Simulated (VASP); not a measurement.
# AlGaN2 (P1) in VASP: single point with LDA

Aim: the single point of AlGaN2 with LDA.

Program: VASP 6.6.1. These are calculated values, not measurements. Logs are shortened: lines on timing, memory, paths and dates and some standing lists are left out, and cuts for length are marked.

## 1. The cell of the first run

The typed cell holds 4 atoms: a = 3.115 Å, b = 3.115 Å, c = 4.384 Å, α = 90.00°, β = 90.00°, γ = 90.00°.

## 2. Single point, LDA (atom 4 moved 0.30 Å)

INCAR

```
SYSTEM = AlGaN2
PREC     = Accurate       ! precision mode
ENCUT    = 600            ! plane-wave cutoff, eV
EDIFF    = 1E-6           ! SCF threshold, eV
ISMEAR   = 0              ! smearing method
SIGMA    = 0.05           ! smearing width, eV
LREAL    = .FALSE.        ! projectors in reciprocal space
LASPH    = .TRUE.         ! aspherical terms in the spheres
NELM     = 120            ! most SCF steps
ALGO     = Normal         ! electronic algorithm
ISIF     = 2              ! what is computed and relaxed
LWAVE    = .FALSE.        ! write WAVECAR
LCHARG   = .FALSE.        ! write CHGCAR
GGA      = CA             ! functional
NBANDS   = 21             ! bands
GGA_COMPAT= .FALSE.
```

KPOINTS

```
Automatic mesh
0
G
  8 8 6
  0 0 0
```

POSCAR

```
AlGaN2
1.0
    3.1152864692      0.0000000000      0.0000000000
    0.0000000000      3.1152864692      0.0000000000
    0.0000000000      0.0000000000      4.3843301796
Al Ga N
1 1 2
Direct
    0.5134623709      0.4934788380      0.4865964441
    0.0134623709     -0.0065211620     -0.0134035559
    0.5134623709     -0.0065211620      0.7266477688
   -0.0403871126      0.5195634861      0.3001593430
```

Potentials or basis: VASP PAW LDA potentials, release 64 (Al, Ga_d, N).

On the command line:

```sh
$ cat potpaw_LDA.64/Al/POTCAR potpaw_LDA.64/Ga_d/POTCAR potpaw_LDA.64/N/POTCAR > POTCAR
$ mpirun -np 1 vasp_std > vasp.out
```

OUTCAR:

```text
SYSTEM = AlGaN2
   PREC = Accurate
   ENCUT = 600
   EDIFF = 1E-6
   ISMEAR = 0
   LREAL = .FALSE.
   LASPH = .TRUE.
   NELM = 120
   ISIF = 2
   GGA = CA

 ion  position               nearest neighbor table
   1  0.513  0.493  0.487-   4 1.61   3 1.88   3 1.88   4 1.91   2 3.11   2 3.11   2 3.11   2 3.11
                             2 3.11   2 3.11   2 3.11   2 3.11
   2  0.013  0.993  0.987-   3 1.93   3 1.93   4 2.02   4 2.15   1 3.11   1 3.11   1 3.11   1 3.11
                             1 3.11   1 3.11   1 3.11   1 3.11
   3  0.513  0.993  0.727-   1 1.88   1 1.88   2 1.93   2 1.93
   4  0.960  0.520  0.300-   1 1.61   1 1.91   2 2.02   2 2.15

  LATTYP: Found a simple tetragonal cell.
 ALAT       =     3.1152864692
 C/A-ratio  =     1.4073601972

  Lattice vectors:

 A1 = (   3.1152864692,   0.0000000000,   0.0000000000)
 A2 = (   0.0000000000,   3.1152864692,   0.0000000000)
 A3 = (   0.0000000000,   0.0000000000,   4.3843301796)

Analysis of symmetry for initial positions (statically):
=====================================================================
 Subroutine PRICEL returns:
 Original cell was already a primitive cell.

 Routine SETGRP: Setting up the symmetry group for a
 simple tetragonal supercell.

 Subroutine GETGRP returns: Found  1 space group operations
 (whereof  1 operations were pure point group operations)
 out of a pool of 16 trial point group operations.

The static configuration has the point symmetry C_1 .

Analysis of symmetry for dynamics (positions and initial velocities):
=====================================================================
 Subroutine PRICEL returns:
 Original cell was already a primitive cell.

 Routine SETGRP: Setting up the symmetry group for a
 simple tetragonal supercell.

 Subroutine GETGRP returns: Found  1 space group operations
 (whereof  1 operations were pure point group operations)
 out of a pool of 16 trial point group operations.

The dynamic configuration has the point symmetry C_1 .

 Subroutine INISYM returns: Found  1 space group operations
 (whereof  1 operations are pure point group operations),
 and found     1 'primitive' translations

----------------------------------------------------------------------------------------

                                     Primitive cell

  volume of cell :      42.5500

  direct lattice vectors                    reciprocal lattice vectors
     3.115286469  0.000000000  0.000000000     0.320997767  0.000000000  0.000000000
     0.000000000  3.115286469  0.000000000     0.000000000  0.320997767  0.000000000
     0.000000000  0.000000000  4.384330180     0.000000000  0.000000000  0.228085012

  length of vectors
     3.115286469  3.115286469  4.384330180     0.320997767  0.320997767  0.228085012

  position of ions in fractional coordinates (direct lattice)
     0.513462371  0.493478838  0.486596444
     0.013462371  0.993478838  0.986596444
     0.513462371  0.993478838  0.726647769
     0.959612887  0.519563486  0.300159343

  ion indices of the primitive-cell ions
   primitive index   ion index
                 1           1
                 2           2
                 3           3
                 4           4

----------------------------------------------------------------------------------------

 KPOINTS: Automatic mesh

Automatic generation of k-mesh.
 Grid dimensions read from file:
 generate k-points for:    8    8    6

 Generating k-lattice:

  Cartesian coordinates                     Fractional coordinates (reciprocal lattice)
     0.040124721  0.000000000  0.000000000     0.125000000  0.000000000  0.000000000
     0.000000000  0.040124721  0.000000000     0.000000000  0.125000000  0.000000000
     0.000000000  0.000000000  0.038014169     0.000000000  0.000000000  0.166666667

  Length of vectors
     0.040124721  0.040124721  0.038014169

  Shift w.r.t. Gamma in fractional coordinates (k-lattice)
     0.000000000  0.000000000  0.000000000

 Subroutine IBZKPT returns following result:
 ===========================================

 Found    196 irreducible k-points:

 Following reciprocal coordinates:
            Coordinates               Weight
  0.000000  0.000000  0.000000      1.000000
  0.125000  0.000000  0.000000      2.000000
  0.000000  0.125000  0.000000      2.000000
  0.250000  0.000000  0.000000      2.000000
  0.000000  0.250000  0.000000      2.000000
  0.375000  0.000000  0.000000      2.000000
[... 16 lines left out ...]
 -0.250000  0.250000  0.000000      2.000000
  0.375000  0.250000  0.000000      2.000000
 [... further k-points ...]
   k-points           NKPTS =    196   k-points in BZ     NKDIM =    196   number of bands    NBANDS=     21
   number of dos      NEDOS =    301   number of ions     NIONS =      4
   total plane-waves  NPLWV =  28224
   dimension x,y,z NGX =    28 NGY =   28 NGZ =   36
   dimension x,y,z NGXF=    56 NGYF=   56 NGZF=   72
   ions per type =               1   1   2
   NGX,Y,Z   is equivalent  to a cutoff of  14.94, 14.94, 13.65 a.u.
   NGXF,Y,Z  is equivalent  to a cutoff of  29.88, 29.88, 27.30 a.u.
 SYSTEM =  AlGaN2
   PREC   = accura    normal or accurate (medium, high low for compatibility)
   ISTART =      0    job   : 0-new  1-cont  2-samecut
   ICHARG =      2    charge: 1-file 2-atom 10-const
   ISPIN  =      1    spin polarized calculation?
   LNONCOLLINEAR =      F non collinear calculations
   LSORBIT =      F    spin-orbit coupling
   LASPH  =      T    aspherical Exc in radial PAW
   ENCUT  =  600.0 eV  44.10 Ry    6.64 a.u.   6.22  6.22  8.76*2*pi/ulx,y,z
   NELM   =    120;   NELMIN=  2; NELMDL= -5     # of ELM steps
   EDIFF  = 0.1E-05   stopping-criterion for ELM
   LREAL  =      F    real-space projection
[... 7 lines left out ...]
   TEBEG  =    0.0;   TEEND  =   0.0 temperature during run
   PSTRESS=    0.0 pullay stress
   NELECT =      26.0000    total number of electrons
   NUPDOWN=      -1.0000    fix difference up-down
   EMIN   =  10.00;   EMAX   =-10.00  energy-range for DOS
   EFERMI =   0.00;   METHOD = LEGACY
   ISMEAR =     0;   SIGMA  =   0.05  broadening in eV -4-tet -1-fermi 0-gaus
   EFERMI_NEDOS =   21; number of points for ismear=-14 and -15
   IALGO  =     38    algorithm
   IMIX   =      4    mixing-type and parameters
     AMIX     =   0.40;   BMIX     =  1.00
     AMIX_MAG =   1.60;   BMIX_MAG =  1.00
  volume/ion in A,a.u.               =      10.64        71.79
  Fermi-wavevector in a.u.,A,eV,Ry     =   1.389205  2.625216 26.257739  1.929889
  Thomas-Fermi vector in A             =   2.513258
   LORBIT       =      0    0 simple, 1 ext, 2 COOP (PROOUT), +10 PAW based schemes
   GGA     = CA    functional components
   LHFCALC =     F    Hartree Fock is set to
   AEXX    =    0.0000 exact exchange contribution
   IVDW    =     0    specifies the selected vdW correction
   LEPSILON=     F    determine dielectric tensor
   LRPA    =     F    only Hartree local field effects (RPA)
 non-spin polarized calculation
 Gauss-broadening in eV      SIGMA  =   0.05
  energy-cutoff  :      600.00
  volume of cell :       42.55
 maximum number of plane-waves:      1449
 NGX is ok and might be reduce to    28
   NGX = 13   NGY = 13   NGZ = 17

 number of electron      25.9999998 magnetization

 Free energy of the ion-electron system (eV)
  ---------------------------------------------------
  ext. energy  EPLUGINS =         0.00000000
  ---------------------------------------------------
  free energy    TOTEN  =       -29.24207445 eV

  energy without entropy =      -29.24207445  energy(sigma->0) =      -29.24207445

 E-fermi :   6.0742     XC(G=0): -11.8486

 val. band max:        5.8691263820   @ k =   0.0000   0.0000   0.0000
 cond. band min:       8.3881063908   @ k =   0.0000   0.0000   0.0000
 fundamental gap:      2.5189800088
 Fermi energy:         6.0741851913

 k-point     1 :       0.0000    0.0000    0.0000
  band No.  band energies     occupation
      1      -9.9394      2.00000
      2      -8.4471      2.00000
      3      -7.7254      2.00000
      4      -7.6734      2.00000
      5      -7.6678      2.00000
      6      -7.5633      2.00000
[... 13 lines left out ...]
     20      18.6486      0.00000
     21      21.1474      0.00000

 k-point     2 :       0.1250    0.0000    0.0000
  band No.  band energies     occupation
      1      -9.7991      2.00000
      2      -8.4407      2.00000
      3      -7.7516      2.00000
      4      -7.6688      2.00000
      5      -7.6382      2.00000
      6      -7.5750      2.00000
[... 13 lines left out ...]
     20      18.4855      0.00000
     21      20.3903      0.00000

 k-point     3 :       0.0000    0.1250    0.0000
  band No.  band energies     occupation
      1      -9.8033      2.00000
      2      -8.4441      2.00000
      3      -7.7234      2.00000
      4      -7.6919      2.00000
      5      -7.6395      2.00000
      6      -7.5726      2.00000
[... 13 lines left out ...]
     20      18.6218      0.00000
     21      20.4673      0.00000

 k-point     4 :       0.2500    0.0000    0.0000
  band No.  band energies     occupation
      1      -9.4325      2.00000
      2      -8.4288      2.00000
      3      -7.7686      2.00000
      4      -7.6605      2.00000
      5      -7.6032      2.00000
      6      -7.5510      2.00000
[... 13 lines left out ...]
     20      18.4205      0.00000
     21      19.1556      0.00000

 k-point     5 :       0.0000    0.2500    0.0000
  band No.  band energies     occupation
      1      -9.4396      2.00000
      2      -8.4494      2.00000
      3      -7.7202      2.00000
      4      -7.6956      2.00000
      5      -7.5996      2.00000
      6      -7.5524      2.00000
[... 13 lines left out ...]
     20      18.3467      0.00000
     21      19.5000      0.00000

 k-point     6 :       0.3750    0.0000    0.0000
  band No.  band energies     occupation
      1      -9.0445      2.00000
      2      -8.3947      2.00000
      3      -7.7459      2.00000
      4      -7.6513      2.00000
      5      -7.6308      2.00000
      6      -7.3412      2.00000
[... 13 lines left out ...]
     20      18.2816      0.00000
     21      18.5409      0.00000

 k-point     7 :       0.0000    0.3750    0.0000
  band No.  band energies     occupation
      1      -9.0077      2.00000
      2      -8.4879      2.00000
      3      -7.7148      2.00000
      4      -7.6658      2.00000
      5      -7.6209      2.00000
      6      -7.3336      2.00000
[... 13 lines left out ...]
     20      18.0464      0.00000
     21      18.7770      0.00000
[... 291 lines left out ...]
      1      -8.8611      2.00000
      2      -8.3250      2.00000
      3      -7.7241      2.00000
      4      -7.6638      2.00000
      5      -7.6267      2.00000
      6      -7.0044      2.00000
[... 13 lines left out ...]
     20      18.4961      0.00000
     21      18.9356      0.00000

 k-point    21 :      -0.1250    0.5000    0.0000
  band No.  band energies     occupation
      1      -8.7408      2.00000
      2      -8.5019      2.00000
      3      -7.7178      2.00000
      4      -7.6541      2.00000
      5      -7.6320      2.00000
      6      -6.8653      2.00000
[... 13 lines left out ...]
     20      18.8039      0.00000
     21      19.2071      0.00000

 k-point    22 :       0.2500    0.2500    0.0000
  band No.  band energies     occupation
      1      -9.0474      2.00000
      2      -8.3990      2.00000
      3      -7.7326      2.00000
      4      -7.6615      2.00000
      5      -7.6397      2.00000
      6      -7.3950      2.00000
[... 13 lines left out ...]
     20      18.0862      0.00000
     21      18.6122      0.00000

 k-point    23 :      -0.2500    0.2500    0.0000
  band No.  band energies     occupation
      1      -9.0524      2.00000
      2      -8.3946      2.00000
      3      -7.7290      2.00000
      4      -7.6657      2.00000
      5      -7.6374      2.00000
      6      -7.3886      2.00000
[... 13 lines left out ...]
     20      17.8696      0.00000
     21      18.4774      0.00000

 k-point    24 :       0.3750    0.2500    0.0000
  band No.  band energies     occupation
      1      -8.8214      2.00000
      2      -8.3317      2.00000
      3      -7.7039      2.00000
      4      -7.6929      2.00000
      5      -7.6050      2.00000
      6      -7.0989      2.00000
[... 13 lines left out ...]
     20      18.5296      0.00000
     21      19.0914      0.00000

 [... further k-points ...]

------------------------ aborting loop because EDIFF is reached ----------------------------------------

  FORCE on cell =-STRESS in cart. coord.  units (eV):
  Direction    XX          YY          ZZ          XY          YZ          ZX
  --------------------------------------------------------------------------------------
  -------------------------------------------------------------------------------------
  Total        6.3854536     -0.5088781      0.9001093      0.4687506     -0.1615957     -4.0509886
  in kB      240.4379996    -19.1613059     33.8927335     17.6503464     -6.0847281   -152.5360050
  external PRESSURE =      85.0564757 kB  Pullay stress =       0.0000000 kB

 VOLUME and BASIS-vectors are now :
 -----------------------------------------------------------------------------
  energy-cutoff  :      600.00
  volume of cell :       42.55
      direct lattice vectors                 reciprocal lattice vectors
     3.115286469  0.000000000  0.000000000     0.320997767  0.000000000  0.000000000
     0.000000000  3.115286469  0.000000000     0.000000000  0.320997767  0.000000000
     0.000000000  0.000000000  4.384330180     0.000000000  0.000000000  0.228085012

 POSITION                                       TOTAL-FORCE (eV/Angst)
 -----------------------------------------------------------------------------------
      1.59958      1.53733      2.13340        -5.639980     -0.122270      3.308212
      0.04194      3.09497      4.32556        -0.434970      0.200650      1.116864
      1.59958      3.09497      3.18586        -0.419969      0.203999      1.324893
      2.98947      1.61859      1.31600         6.494919     -0.282379     -5.749970
 -----------------------------------------------------------------------------------
    total drift:                               -0.000118      0.000046      0.000240

  FREE ENERGIE OF THE ION-ELECTRON SYSTEM (eV)
  ---------------------------------------------------
  free  energy   TOTEN  =       -29.2420744522 eV

  energy  without entropy=      -29.2420744522  energy(sigma->0) =      -29.24207445
```

Run time: 3 min. Hardware: 1 thread of Intel Xeon 8481C, shared host; peak memory 0.32 GiB.

Results:

- Free energy: -29.2421 eV
- Pressure: 8.5 GPa
- Largest force: 8.679 eV/Å
- Band gap on the k mesh: 2.52 eV

Forces on the atoms (eV/Å):
```
Al  -5.640 -0.122  3.308
Ga  -0.435  0.201  1.117
N   -0.420  0.204  1.325
N    6.495 -0.282 -5.750
```

Caveat: the cell differs from its parent crystal (atom 4 moved 0.30 Å); the stress differs along the axes, from -2 to 24 GPa; forces of over 1 eV/Å act on the atoms, so gaps and moduli don't describe the material at rest.
